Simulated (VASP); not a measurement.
# Zr (P6_3/mmc) in VASP: a series of runs

The runs below take Zr through single point, with PBE.

Everything below comes from runs of VASP 6.6.1. Logs are shortened: lines on timing, memory, paths and dates and some standing lists are left out, and cuts for length are marked.

## Step 1: The cell of the first run

Symmetry: P6_3/mmc, No. 194, hexagonal system. The conventional cell has a = 2.461 Å, b = 2.461 Å, c = 4.414 Å, α = 90.00°, β = 90.00°, γ = 120.00°. Zr (site symmetry -6m2) has 12 Zr at 2.46 to 2.63 Å within 3.2 Å.

## Step 2: Single point, PBE

INCAR

```
PREC     = Accurate       # precision mode
ENCUT    = 520            # plane-wave cutoff, eV
EDIFF    = 1E-7           # SCF threshold, eV
ISMEAR   = -1             # smearing method
SIGMA    = 0.1            # smearing width, eV
LREAL    = F              # projectors in reciprocal space
LASPH    = T              # aspherical terms in the spheres
NELM     = 100            # most SCF steps
ALGO     = Normal         # electronic algorithm
ISIF     = 2              # what is computed and relaxed
LWAVE    = F              # write WAVECAR
LCHARG   = F              # write CHGCAR
GGA      = PE             # functional
NBANDS   = 19             # bands
```

KPOINTS

```
regular mesh
0
Gamma
  17 17 9
```

POSCAR

```
Zr
1.0
    2.4612729064      0.0000000000      0.0000000000
   -1.2306364532      2.1315248626      0.0000000000
    0.0000000000      0.0000000000      4.4144607799
Zr
2
Direct
    0.3333333333      0.6666666667      0.2500000000
    0.6666666667      0.3333333333      0.7500000000
```

Potentials or basis: VASP PAW PBE potentials, release 64 (Zr_sv).

Run with:

```bash
cat potpaw_PBE.64/Zr_sv/POTCAR > POTCAR
mpirun -np 1 vasp_std > vasp.out
```

OUTCAR:

```text
PREC = Accurate
   ENCUT = 520
   EDIFF = 1E-7
   ISMEAR = -1
   LREAL = F
   LASPH = T
   NELM = 100
   ISIF = 2
   GGA = PE

 ion  position               nearest neighbor table
   1  0.333  0.667  0.250-   2 2.63   2 2.63   2 2.63   2 2.63   2 2.63   2 2.63   2 3.60   2 3.60
                             2 3.60   2 3.60   2 3.60   2 3.60
   2  0.667  0.333  0.750-   1 2.63   1 2.63   1 2.63   1 2.63   1 2.63   1 2.63   1 3.60   1 3.60
                             1 3.60   1 3.60   1 3.60   1 3.60

  LATTYP: Found a hexagonal cell.
 ALAT       =     2.4612729064
 C/A-ratio  =     1.7935681852

  Lattice vectors:

 A1 = (   2.4612729064,   0.0000000000,   0.0000000000)
 A2 = (  -1.2306364532,   2.1315248626,   0.0000000000)
 A3 = (   0.0000000000,   0.0000000000,   4.4144607799)

Analysis of symmetry for initial positions (statically):
=====================================================================
 Subroutine PRICEL returns:
 Original cell was already a primitive cell.

 Routine SETGRP: Setting up the symmetry group for a
 hexagonal supercell.

 Subroutine GETGRP returns: Found 24 space group operations
 (whereof 12 operations were pure point group operations)
 out of a pool of 24 trial point group operations.

The static configuration has the point symmetry D_3d.
 The point group associated with its full space group is D_6h.

Analysis of symmetry for dynamics (positions and initial velocities):
=====================================================================
 Subroutine PRICEL returns:
 Original cell was already a primitive cell.

 Routine SETGRP: Setting up the symmetry group for a
 hexagonal supercell.

 Subroutine GETGRP returns: Found 24 space group operations
 (whereof 12 operations were pure point group operations)
 out of a pool of 24 trial point group operations.

The dynamic configuration has the point symmetry D_3d.
 The point group associated with its full space group is D_6h.

 Subroutine INISYM returns: Found 24 space group operations
 (whereof 12 operations are pure point group operations),
 and found     1 'primitive' translations

----------------------------------------------------------------------------------------

                                     Primitive cell

  volume of cell :      23.1594

  direct lattice vectors                    reciprocal lattice vectors
     2.461272906  0.000000000  0.000000000     0.406293832  0.234573853  0.000000000
    -1.230636453  2.131524863  0.000000000     0.000000000  0.469147706  0.000000000
     0.000000000  0.000000000  4.414460780     0.000000000  0.000000000  0.226528233

  length of vectors
     2.461272906  2.461272906  4.414460780     0.469147706  0.469147706  0.226528233

  position of ions in fractional coordinates (direct lattice)
     0.333333333  0.666666667  0.250000000
     0.666666667  0.333333333  0.750000000

  ion indices of the primitive-cell ions
   primitive index   ion index
                 1           1
                 2           2

----------------------------------------------------------------------------------------

 KPOINTS: regular mesh

Automatic generation of k-mesh.
 Grid dimensions read from file:
 generate k-points for:   17   17    9

 Generating k-lattice:

  Cartesian coordinates                     Fractional coordinates (reciprocal lattice)
     0.023899637  0.013798462  0.000000000     0.058823529 -0.000000000  0.000000000
     0.000000000  0.027596924  0.000000000     0.000000000  0.058823529  0.000000000
     0.000000000  0.000000000  0.025169804     0.000000000  0.000000000  0.111111111

  Length of vectors
     0.027596924  0.027596924  0.025169804

  Shift w.r.t. Gamma in fractional coordinates (k-lattice)
     0.000000000  0.000000000  0.000000000

 Subroutine IBZKPT returns following result:
 ===========================================

 Found    165 irreducible k-points:

 Following reciprocal coordinates:
            Coordinates               Weight
  0.000000  0.000000  0.000000      1.000000
  0.058824  0.000000  0.000000      6.000000
  0.117647  0.000000  0.000000      6.000000
  0.176471  0.000000  0.000000      6.000000
  0.235294  0.000000  0.000000      6.000000
  0.294118  0.000000  0.000000      6.000000
[... 16 lines left out ...]
  0.411765  0.117647  0.000000     12.000000
  0.176471  0.176471  0.000000      6.000000
 [... further k-points ...]
   k-points           NKPTS =    165   k-points in BZ     NKDIM =    165   number of bands    NBANDS=     19
   number of dos      NEDOS =    301   number of ions     NIONS =      2
   total plane-waves  NPLWV =  11664
   dimension x,y,z NGX =    18 NGY =   18 NGZ =   36
   dimension x,y,z NGXF=    36 NGYF=   36 NGZF=   72
   ions per type =               2
   NGX,Y,Z   is equivalent  to a cutoff of  12.16, 12.16, 13.56 a.u.
   NGXF,Y,Z  is equivalent  to a cutoff of  24.32, 24.32, 27.11 a.u.
 SYSTEM =  unknown system
   PREC   = accura    normal or accurate (medium, high low for compatibility)
   ISTART =      0    job   : 0-new  1-cont  2-samecut
   ICHARG =      2    charge: 1-file 2-atom 10-const
   ISPIN  =      1    spin polarized calculation?
   LNONCOLLINEAR =      F non collinear calculations
   LSORBIT =      F    spin-orbit coupling
   LASPH  =      T    aspherical Exc in radial PAW
   ENCUT  =  520.0 eV  38.22 Ry    6.18 a.u.   4.58  4.58  8.21*2*pi/ulx,y,z
   NELM   =    100;   NELMIN=  2; NELMDL= -5     # of ELM steps
   EDIFF  = 0.1E-06   stopping-criterion for ELM
   LREAL  =      F    real-space projection
   EDIFFG = 0.1E-05   stopping-criterion for IOM
   NSW    =      0    number of steps for IOM
   IBRION =     -1    ionic relax: 0-MD 1-quasi-New 2-CG
   NFREE  =      0    steps in history (QN), initial steepest desc. (CG)
   ISIF   =      2    stress and relaxation
   ISYM   =      2    0-nonsym 1-usesym 2-fastsym
   POTIM  = 0.5000    time-step for ionic-motion
   TEBEG  =    0.0;   TEEND  =   0.0 temperature during run
   PSTRESS=    0.0 pullay stress
   NELECT =      24.0000    total number of electrons
   NUPDOWN=      -1.0000    fix difference up-down
   EMIN   =  10.00;   EMAX   =-10.00  energy-range for DOS
   EFERMI =   0.00;   METHOD = LEGACY
   ISMEAR =    -1;   SIGMA  =   0.10  broadening in eV -4-tet -1-fermi 0-gaus
   EFERMI_NEDOS =   21; number of points for ismear=-14 and -15
   IALGO  =     38    algorithm
   IMIX   =      4    mixing-type and parameters
     AMIX     =   0.40;   BMIX     =  1.00
     AMIX_MAG =   1.60;   BMIX_MAG =  1.00
  volume/ion in A,a.u.               =      11.58        78.14
  Fermi-wavevector in a.u.,A,eV,Ry     =   1.656670  3.130652 37.341937  2.744555
  Thomas-Fermi vector in A             =   2.744555
   LORBIT       =      0    0 simple, 1 ext, 2 COOP (PROOUT), +10 PAW based schemes
   GGA     = PE    functional components
   LHFCALC =     F    Hartree Fock is set to
   AEXX    =    0.0000 exact exchange contribution
   IVDW    =     0    specifies the selected vdW correction
   LEPSILON=     F    determine dielectric tensor
   LRPA    =     F    only Hartree local field effects (RPA)
 non-spin polarized calculation
  energy-cutoff  :      520.00
  volume of cell :       23.16
 maximum number of plane-waves:       641
   NGX =  9   NGY =  9   NGZ = 17

 number of electron      24.0000000 magnetization

 Free energy of the ion-electron system (eV)
  ---------------------------------------------------
  ext. energy  EPLUGINS =         0.00000000
  ---------------------------------------------------
  free energy    TOTEN  =        -8.32303999 eV

  energy without entropy =       -8.29258371  energy(sigma->0) =       -8.30781185

 E-fermi :  19.2483     XC(G=0): -14.7154

 val. band max:       19.2363655036   @ k =   0.0588   0.0588   0.2222
 cond. band min:      19.2720263758   @ k =   0.0588   0.0588   0.3333
 fundamental gap:      0.0356608723
 Fermi energy:        19.2482761455

 k-point     1 :       0.0000    0.0000    0.0000
  band No.  band energies     occupation
      1     -30.4085      2.00000
      2     -29.1397      2.00000
      3     -10.5460      2.00000
      4      -5.0428      2.00000
      5      -4.5758      2.00000
      6      -4.5758      2.00000
[... 11 lines left out ...]
     18      25.1558      0.00000
     19      28.0751      0.00000

 k-point     2 :       0.0588    0.0000    0.0000
  band No.  band energies     occupation
      1     -30.3572      2.00000
      2     -29.1011      2.00000
      3     -10.4825      2.00000
      4      -5.0469      2.00000
      5      -4.8341      2.00000
      6      -4.6461      2.00000
[... 11 lines left out ...]
     18      24.4023      0.00000
     19      28.2757      0.00000

 k-point     3 :       0.1176    0.0000    0.0000
  band No.  band energies     occupation
      1     -30.2069      2.00000
      2     -28.9896      2.00000
      3     -10.2949      2.00000
      4      -5.5417      2.00000
      5      -5.0629      2.00000
      6      -4.9799      2.00000
[... 11 lines left out ...]
     18      23.5104      0.00000
     19      28.6959      0.00000

 k-point     4 :       0.1765    0.0000    0.0000
  band No.  band energies     occupation
      1     -29.9684      2.00000
      2     -28.8182      2.00000
      3      -9.9921      2.00000
      4      -6.5397      2.00000
      5      -5.9107      2.00000
      6      -5.1060      2.00000
[... 407 lines left out ...]
     18      28.8452      0.00000
     19      32.8119      0.00000

 k-point    23 :       0.4118    0.1176    0.0000
  band No.  band energies     occupation
      1     -28.4006      2.00000
      2     -27.9997      2.00000
      3     -10.4637      2.00000
      4      -9.6922      2.00000
      5      -7.6369      2.00000
      6      -6.8378      2.00000
[... 11 lines left out ...]
     18      29.4036      0.00000
     19      32.8144      0.00000

 k-point    24 :       0.1765    0.1765    0.0000
  band No.  band energies     occupation
      1     -29.2347      2.00000
      2     -28.3432      2.00000
      3      -9.0041      2.00000
      4      -8.3246      2.00000
      5      -8.2282      2.00000
      6      -6.0626      2.00000
[... 11 lines left out ...]
     18      27.9729      0.00000
     19      28.8358      0.00000

 [... further k-points ...]

------------------------ aborting loop because EDIFF is reached ----------------------------------------

  FORCE on cell =-STRESS in cart. coord.  units (eV):
  Direction    XX          YY          ZZ          XY          YZ          ZX
  --------------------------------------------------------------------------------------
  -------------------------------------------------------------------------------------
  Total       29.2064161     29.2064161     29.0517361      0.0000000      0.0000000      0.0000000
  in kB     2020.5100474   2020.5100474   2009.8092278      0.0000000      0.0000000      0.0000000
  external PRESSURE =    2016.9431075 kB  Pullay stress =       0.0000000 kB

 VOLUME and BASIS-vectors are now :
 -----------------------------------------------------------------------------
  energy-cutoff  :      520.00
  volume of cell :       23.16
      direct lattice vectors                 reciprocal lattice vectors
     2.461272906  0.000000000  0.000000000     0.406293832  0.234573853  0.000000000
    -1.230636453  2.131524863  0.000000000     0.000000000  0.469147706  0.000000000
     0.000000000  0.000000000  4.414460780     0.000000000  0.000000000  0.226528233

 POSITION                                       TOTAL-FORCE (eV/Angst)
 -----------------------------------------------------------------------------------
     -0.00000      1.42102      1.10362         0.000000     -0.000000      0.000000
      1.23064      0.71051      3.31085        -0.000000      0.000000      0.000000
 -----------------------------------------------------------------------------------
    total drift:                               -0.000000      0.000000     -0.000000

  FREE ENERGIE OF THE ION-ELECTRON SYSTEM (eV)
  ---------------------------------------------------
  free  energy   TOTEN  =        -8.3230399897 eV

  energy  without entropy=       -8.2925837081  energy(sigma->0) =       -8.30781185
```

Wall time 49 s (1 thread of Intel Xeon Platinum 8488C (Sapphire Rapids), shared host); peak memory 0.18 GiB.

Results:

| Quantity | Value |
| --- | --- |
| Free energy | -8.3230 eV |
| Pressure | 201.7 GPa |
| Band gap on the k mesh | zero (bands 12 and 13 overlap by 1.74 eV) |

Caveat: the cell stands under pressure.

## Step 3: Single point, PBE

INCAR

```
SYSTEM = Zr
PREC     = Accurate       ! precision mode
ENCUT    = 520            ! plane-wave cutoff, eV
EDIFF    = 1E-6           ! SCF threshold, eV
ISMEAR   = -1             ! smearing method
SIGMA    = 0.1            ! smearing width, eV
LREAL    = .FALSE.        ! projectors in reciprocal space
LASPH    = .TRUE.         ! aspherical terms in the spheres
NELM     = 80             ! most SCF steps
ALGO     = Normal         ! electronic algorithm
ISIF     = 2              ! what is computed and relaxed
LWAVE    = .FALSE.        ! write WAVECAR
LCHARG   = .FALSE.        ! write CHGCAR
GGA      = PE             ! functional
NBANDS   = 19             ! bands
```

KPOINTS

```
Automatic mesh
0
G
  17 17 9
  0 0 0
```

POSCAR is that of step 2.

Potentials or basis: VASP PAW PBE potentials, release 64 (Zr_sv).

Run with:

```bash
cat potpaw_PBE.64/Zr_sv/POTCAR > POTCAR
mpirun -np 1 vasp_std > vasp.out
```

Run time: 51 s. Hardware: 1 thread of Intel Xeon Platinum 8488C (Sapphire Rapids), shared host; peak memory 0.17 GiB.

It converged, with:

```yaml
Free_energy: -8.3230 eV
Pressure: 201.7 GPa
Band_gap_on_the_k_mesh: zero (bands 12 and 13 overlap by 1.74 eV)
```

Stress tensor (GPa, compression positive):
```
202.05   0.00   0.00
  0.00 202.05   0.00
  0.00   0.00 200.98
```

Levels at points of the mesh, in eV from the Fermi level:
```tsv
k point	band 8	band 9	band 10	band 11	band 12	band 13	band 14	band 15	band 16	band 17
(0.00, 0.00, 0.00)	-23.33	-4.46	-4.18	-1.07	0.82	0.82	1.93	1.93	5.07	5.07
```

Caveat: the cell stands under pressure.

The gap in the log of VASP goes by the Fermi energy; the results here count the filled bands.